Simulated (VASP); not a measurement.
## InSb: single point with LDA

The system is InSb.

```xyz
2
Lattice="0.0000 3.2251 3.2251 3.2251 0.0000 3.2251 3.2251 3.2251 0.0000" Properties=species:S:1:pos:R:3 pbc="T T T"
In    0.0000    0.0000    0.0000
Sb    1.6126    1.6126    1.6126
```

```
Program             : VASP 6.6.1
Task                : single point
Functional          : LDA
Potentials or basis : VASP PAW LDA potentials, release 64 (In_d, Sb)
Cutoff              : 500 eV
k mesh              : 10 × 10 × 10
Occupations         : gaussian, width 0.1 eV
Spin                : no spin polarisation
```

The pressure is 0.1 GPa and the band gap on the k mesh is zero (filled and empty bands touch).

Levels at points of the mesh, in eV from the Fermi level:
| k point | band 5 | band 6 | band 7 | band 8 | band 9 | band 10 | band 11 | band 12 | band 13 | band 14 |
| --- | --- | --- | --- | --- | --- | --- | --- | --- | --- | --- |
| (0.00, 0.00, 0.00) | -14.53 | -10.90 | -0.33 | -0.04 | -0.04 | -0.04 | 2.87 | 2.87 | 2.87 | 5.51 |
| (0.50, 0.00, 0.00) | -14.53 | -9.49 | -5.78 | -1.07 | -1.07 | 0.41 | 3.73 | 3.73 | 5.90 | 8.15 |
| (0.50, 0.50, 0.00) | -14.52 | -8.86 | -6.07 | -2.36 | -2.36 | 1.19 | 1.21 | 8.08 | 8.08 | 8.70 |

It took 60 s on 1 thread of Intel Xeon 8481C, with other jobs on the host, peak memory 0.2 GiB.

Caveat: semilocal functionals underestimate gaps, and a narrow one can read as zero; spin-orbit coupling is left out, which moves the levels of the heavy elements.
